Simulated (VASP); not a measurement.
# IrO2 (P4_2/mnm) in VASP: single point with PBE+U

Aim: the single point of IrO2 with PBE+U.

Everything below comes from runs of VASP 6.6.1. Logs are shortened: lines on timing, memory, paths and dates and some standing lists are left out, and cuts for length are marked.

### Step 1. The cell of the first run

It takes space group P4_2/mnm (No. 136, tetragonal). Conventional cell: a = 4.498 Å, b = 4.498 Å, c = 3.154 Å, α = 90.00°, β = 90.00°, γ = 90.00°. Ir (site symmetry mmm) has 6 O at 1.95 to 2.00 Å within 2.6 Å. O (site symmetry m2m) has 3 Ir at 1.95 to 2.00 Å and 1 O at 2.46 Å within 2.6 Å.

### Step 2. Single point, PBE+U, collinear spin

INCAR reads:

```
SYSTEM = IrO2
ALGO = Normal
EDIFF = 1E-6
ENCUT = 600
GGA = PE
GGA_COMPAT = .False.
ISIF = 2
ISMEAR = -1
ISPIN = 2
LASPH = .True.
LCHARG = .False.
LDAU = .True.
LDAUJ = 0 0
LDAUL = 2 -1
LDAUPRINT = 1
LDAUTYPE = 2
LDAUU = 0.8 0
LMAXMIX = 4
LORBIT = 11
LREAL = .False.
LWAVE = .False.
MAGMOM = 1 -1 0 0 0 0
NBANDS = 34
NELM = 200
PREC = Accurate
SIGMA = 0.1
```

KPOINTS reads:

```
k-points
0
Gamma
  5 5 7
  0 0 0
```

POSCAR reads:

```
IrO2
1.0
    4.4980000000      0.0000000000      0.0000000000
    0.0000000000      4.4980000000      0.0000000000
    0.0000000000      0.0000000000      3.1540000000
Ir O
2 4
Direct
    0.0000000000      0.0000000000      0.0000000000
    0.5000000000      0.5000000000      0.5000000000
    0.3070000000      0.3070000000      0.0000000000
    0.6930000000      0.6930000000      0.0000000000
    0.8070000000      0.1930000000      0.5000000000
    0.1930000000      0.8070000000      0.5000000000
```

Potentials or basis: VASP PAW PBE potentials, release 64 (Ir, O).

Started as:

```console
$ cat potpaw_PBE.64/Ir/POTCAR potpaw_PBE.64/O/POTCAR > POTCAR
$ mpirun -np 1 vasp_std > vasp.out
```

OUTCAR:

```text
SYSTEM = IrO2
   EDIFF = 1E-6
   ENCUT = 600
   GGA = PE
   ISIF = 2
   ISMEAR = -1
   ISPIN = 2
   LASPH = .True.
   LORBIT = 11
   LREAL = .False.
   NELM = 200
   PREC = Accurate

 ion  position               nearest neighbor table
   1  0.000  0.000  0.000-   3 1.95   4 1.95   5 2.00   6 2.00   5 2.00   6 2.00
   2  0.500  0.500  0.500-   5 1.95   6 1.95   3 2.00   4 2.00   3 2.00   4 2.00
   3  0.307  0.307  0.000-   1 1.95   2 2.00   2 2.00
   4  0.693  0.693  0.000-   1 1.95   2 2.00   2 2.00
   5  0.807  0.193  0.500-   2 1.95   1 2.00   1 2.00
   6  0.193  0.807  0.500-   2 1.95   1 2.00   1 2.00

  LATTYP: Found a simple tetragonal cell.
 ALAT       =     4.4980000000
 C/A-ratio  =     0.7012005336

  Lattice vectors:

 A1 = (   4.4980000000,   0.0000000000,   0.0000000000)
 A2 = (   0.0000000000,   4.4980000000,   0.0000000000)
 A3 = (   0.0000000000,   0.0000000000,   3.1540000000)

Analysis of symmetry for initial positions (statically):
=====================================================================
 Subroutine PRICEL returns:
 Original cell was already a primitive cell.

 Routine SETGRP: Setting up the symmetry group for a
 simple tetragonal supercell.

 Subroutine GETGRP returns: Found 16 space group operations
 (whereof  8 operations were pure point group operations)
 out of a pool of 16 trial point group operations.

The static configuration has the point symmetry D_2h.
 The point group associated with its full space group is D_4h.

Analysis of symmetry for dynamics (positions and initial velocities):
=====================================================================
 Subroutine PRICEL returns:
 Original cell was already a primitive cell.

 Routine SETGRP: Setting up the symmetry group for a
 simple tetragonal supercell.

 Subroutine GETGRP returns: Found 16 space group operations
 (whereof  8 operations were pure point group operations)
 out of a pool of 16 trial point group operations.

The dynamic configuration has the point symmetry D_2h.
 The point group associated with its full space group is D_4h.

Analysis of structural, dynamic, and magnetic symmetry:
=====================================================================
 Subroutine PRICEL returns:
 Original cell was already a primitive cell.

 Routine SETGRP: Setting up the symmetry group for a
 simple tetragonal supercell.

 Subroutine GETGRP returns: Found 16 space group operations
 (whereof  8 operations were pure point group operations)
 out of a pool of 16 trial point group operations.

The overall configuration has the point symmetry D_2h.
 The point group associated with its full space group is D_4h.

 Subroutine INISYM returns: Found 16 space group operations
 (whereof  8 operations are pure point group operations),
 and found     1 'primitive' translations

----------------------------------------------------------------------------------------

                                     Primitive cell

  volume of cell :      63.8117

  direct lattice vectors                    reciprocal lattice vectors
     4.498000000  0.000000000  0.000000000     0.222321032  0.000000000  0.000000000
     0.000000000  4.498000000  0.000000000     0.000000000  0.222321032  0.000000000
     0.000000000  0.000000000  3.154000000     0.000000000  0.000000000  0.317057705

  length of vectors
     4.498000000  4.498000000  3.154000000     0.222321032  0.222321032  0.317057705

  position of ions in fractional coordinates (direct lattice)
     0.000000000  0.000000000  0.000000000
     0.500000000  0.500000000  0.500000000
     0.307000000  0.307000000  0.000000000
     0.693000000  0.693000000  0.000000000
[... 154 lines left out ...]
  o =  0.8363  v =  0.0000 -0.7071  0.0000 -0.7071 -0.0000  0.0000  0.0000  0.0000  0.0000  0.0000      0.0000  0.0000  0.0000  0.0000  0.0000  0.0000  0.0000  0.0000  0.0000  0.0000
  o =  0.8363  v =  0.0000  0.0000  0.0000  0.0000  0.0000  0.0000 -0.7071  0.0000 -0.7071 -0.0000      0.0000  0.0000  0.0000  0.0000  0.0000  0.0000  0.0000  0.0000  0.0000  0.0000
  o =  0.9154  v =  0.0000  0.0000  0.0000  0.0000  0.0000  0.5694  0.0000  0.8221  0.0000 -0.0000      0.0000  0.0000  0.0000  0.0000  0.0000  0.0000  0.0000  0.0000  0.0000  0.0000
  o =  0.9154  v =  0.5694  0.0000  0.8221  0.0000 -0.0000  0.0000  0.0000  0.0000  0.0000  0.0000      0.0000  0.0000  0.0000  0.0000  0.0000  0.0000  0.0000  0.0000  0.0000  0.0000

atom =   2  type =  1  l = 2

 onsite density matrix

spin component  1

  0.6447  0.0000 -0.1875  0.0000 -0.0000
  0.0000  0.6535  0.0000 -0.1828  0.0000
 -0.1875  0.0000  0.7855  0.0000  0.0000
  0.0000 -0.1828  0.0000  0.6535  0.0000
 -0.0000  0.0000  0.0000  0.0000  0.7593

spin component  2

  0.6447  0.0000 -0.1875  0.0000 -0.0000
  0.0000  0.6535  0.0000 -0.1828  0.0000
 -0.1875  0.0000  0.7856  0.0000  0.0000
  0.0000 -0.1828  0.0000  0.6535  0.0000
 -0.0000  0.0000  0.0000  0.0000  0.7595

 occupancies and eigenvectors

  o =  0.4707  v =  0.0000 -0.7071  0.0000 -0.7071  0.0000  0.0000  0.0000  0.0000  0.0000  0.0000      0.0000  0.0000  0.0000  0.0000  0.0000  0.0000  0.0000  0.0000  0.0000  0.0000
  o =  0.4707  v =  0.0000  0.0000  0.0000  0.0000  0.0000  0.0000 -0.7071  0.0000 -0.7071  0.0000      0.0000  0.0000  0.0000  0.0000  0.0000  0.0000  0.0000  0.0000  0.0000  0.0000
  o =  0.5148  v = -0.8221  0.0000 -0.5694  0.0000 -0.0000  0.0000  0.0000  0.0000  0.0000  0.0000      0.0000  0.0000  0.0000  0.0000  0.0000  0.0000  0.0000  0.0000  0.0000  0.0000
  o =  0.5148  v =  0.0000  0.0000  0.0000  0.0000  0.0000 -0.8221  0.0000 -0.5694  0.0000 -0.0000      0.0000  0.0000  0.0000  0.0000  0.0000  0.0000  0.0000  0.0000  0.0000  0.0000
  o =  0.7593  v =  0.0000 -0.0000  0.0000  0.0000 -1.0000  0.0000  0.0000  0.0000  0.0000  0.0000      0.0000  0.0000  0.0000  0.0000  0.0000  0.0000  0.0000  0.0000  0.0000  0.0000
  o =  0.7595  v =  0.0000  0.0000  0.0000  0.0000  0.0000  0.0000 -0.0000  0.0000  0.0000 -1.0000      0.0000  0.0000  0.0000  0.0000  0.0000  0.0000  0.0000  0.0000  0.0000  0.0000
  o =  0.8363  v =  0.0000  0.0000  0.0000  0.0000  0.0000  0.0000 -0.7071  0.0000  0.7071  0.0000      0.0000  0.0000  0.0000  0.0000  0.0000  0.0000  0.0000  0.0000  0.0000  0.0000
  o =  0.8363  v =  0.0000 -0.7071  0.0000  0.7071  0.0000  0.0000  0.0000  0.0000  0.0000  0.0000      0.0000  0.0000  0.0000  0.0000  0.0000  0.0000  0.0000  0.0000  0.0000  0.0000
  o =  0.9154  v = -0.5694  0.0000  0.8221  0.0000  0.0000  0.0000  0.0000  0.0000  0.0000  0.0000      0.0000  0.0000  0.0000  0.0000  0.0000  0.0000  0.0000  0.0000  0.0000  0.0000
  o =  0.9154  v =  0.0000  0.0000  0.0000  0.0000  0.0000 -0.5694  0.0000  0.8221  0.0000  0.0000      0.0000  0.0000  0.0000  0.0000  0.0000  0.0000  0.0000  0.0000  0.0000  0.0000

 number of electron      41.9999994 magnetization      -0.0000000

 Free energy of the ion-electron system (eV)
  ---------------------------------------------------
  ext. energy  EPLUGINS =         0.00000000
  ---------------------------------------------------
  free energy    TOTEN  =       -40.81050145 eV

  energy without entropy =      -40.70726573  energy(sigma->0) =      -40.75888359

 E-fermi :   6.1366     XC(G=0): -12.0183

 val. band max:        6.1194725697   @ k =   0.4000   0.2000   0.4286
 cond. band min:       6.1597358056   @ k =   0.4000   0.4000   0.0000
 fundamental gap:      0.0402632360
 Fermi energy:         6.1366051552

 spin component 1

 k-point     1 :       0.0000    0.0000    0.0000
  band No.  band energies     occupation
      1     -15.0156      1.00000
      2     -13.8018      1.00000
      3     -12.7471      1.00000
      4     -12.7470      1.00000
      5      -3.6948      1.00000
      6      -3.4258      1.00000
[... 853 lines left out ...]
     32      18.1379      0.00000
     33      19.3013      0.00000
 Fermi energy:         6.1366051552

 spin component 2

 k-point     1 :       0.0000    0.0000    0.0000
  band No.  band energies     occupation
      1     -15.0156      1.00000
      2     -13.8018      1.00000
      3     -12.7471      1.00000
      4     -12.7470      1.00000
      5      -3.6948      1.00000
      6      -3.4258      1.00000
[... 853 lines left out ...]
     32      18.1380      0.00000
     33      19.3013      0.00000
 [bands above 33 left out]

------------------------ aborting loop because EDIFF is reached ----------------------------------------

  FORCE on cell =-STRESS in cart. coord.  units (eV):
  Direction    XX          YY          ZZ          XY          YZ          ZX
  --------------------------------------------------------------------------------------
  -------------------------------------------------------------------------------------
  Total        3.2081917      3.2081917      3.4623327      0.0000000      0.0000000      0.0000000
  in kB       80.5508822     80.5508822     86.9318228      0.0000000      0.0000000      0.0000000
  external PRESSURE =      82.6778624 kB  Pullay stress =       0.0000000 kB

 VOLUME and BASIS-vectors are now :
 -----------------------------------------------------------------------------
  energy-cutoff  :      600.00
  volume of cell :       63.81
      direct lattice vectors                 reciprocal lattice vectors
     4.498000000  0.000000000  0.000000000     0.222321032  0.000000000  0.000000000
     0.000000000  4.498000000  0.000000000     0.000000000  0.222321032  0.000000000
     0.000000000  0.000000000  3.154000000     0.000000000  0.000000000  0.317057705

 POSITION                                       TOTAL-FORCE (eV/Angst)
 -----------------------------------------------------------------------------------
      0.00000      0.00000      0.00000         0.000000      0.000000     -0.000000
      2.24900      2.24900      1.57700         0.000000      0.000000     -0.000000
      1.38089      1.38089      0.00000         0.157967      0.157967      0.000000
      3.11711      3.11711      0.00000        -0.157967     -0.157967     -0.000000
      3.62989      0.86811      1.57700         0.157967     -0.157967     -0.000000
      0.86811      3.62989      1.57700        -0.157967      0.157967      0.000000
 -----------------------------------------------------------------------------------
    total drift:                               -0.000000     -0.000000     -0.000000

  FREE ENERGIE OF THE ION-ELECTRON SYSTEM (eV)
  ---------------------------------------------------
  free  energy   TOTEN  =       -40.8105014507 eV

  energy  without entropy=      -40.7072657282  energy(sigma->0) =      -40.75888359

 total charge

# of ion       s       p       d       tot
------------------------------------------
    1        0.626   0.838   6.930   8.394
    2        0.626   0.838   6.930   8.394
    3        1.550   3.462   0.000   5.013
    4        1.550   3.462   0.000   5.013
    5        1.550   3.462   0.000   5.013
    6        1.550   3.462   0.000   5.013
--------------------------------------------------
tot          7.453  15.525  13.861  36.839

 magnetization (x)

# of ion       s       p       d       tot
------------------------------------------
    1        0.000   0.000   0.000   0.000
    2       -0.000  -0.000  -0.000  -0.000
    3        0.000   0.000   0.000   0.000
    4        0.000   0.000   0.000   0.000
    5       -0.000  -0.000   0.000  -0.000
    6       -0.000  -0.000   0.000  -0.000
--------------------------------------------------
tot          0.000   0.000   0.000   0.000
```

Run time: 3.5 min. Hardware: 1 thread of Oxide Virtual Turin-like, shared host; peak memory 0.23 GiB.

What came out:

* Free energy: -40.8105 eV
* Pressure: 8.3 GPa
* Largest force: 0.223 eV/Å
* Band gap on the k mesh: zero (filled and empty bands overlap)
* Net moment: 0.00 μB per cell
* Valence electrons inside the program's atomic spheres: Ir 8.39; O 5.01

Forces in eV/Å, atoms in the order of the input:
```
Ir   0.000  0.000  0.000
Ir   0.000  0.000  0.000
O    0.158  0.158  0.000
O   -0.158 -0.158  0.000
O    0.158 -0.158  0.000
O   -0.158  0.158  0.000
```

Stress tensor (GPa, compression positive):
```
8.06 0.00 0.00
0.00 8.06 0.00
0.00 0.00 8.69
```

Eigenvalues of the final occupation matrices:
| site | spin | trace | eigenvalues |
| --- | --- | --- | --- |
| site 1 d | 1 | 3.50 | 0.47 0.51 0.76 0.84 0.92 |
| site 1 d | 2 | 3.50 | 0.47 0.51 0.76 0.84 0.92 |
| site 2 d | 1 | 3.50 | 0.47 0.51 0.76 0.84 0.92 |
| site 2 d | 2 | 3.50 | 0.47 0.51 0.76 0.84 0.92 |

Caveat: the cell stands under pressure; spin-orbit coupling is left out, which moves the levels of the heavy elements.

The gap in the log of VASP goes by the Fermi energy; the results here count the filled bands.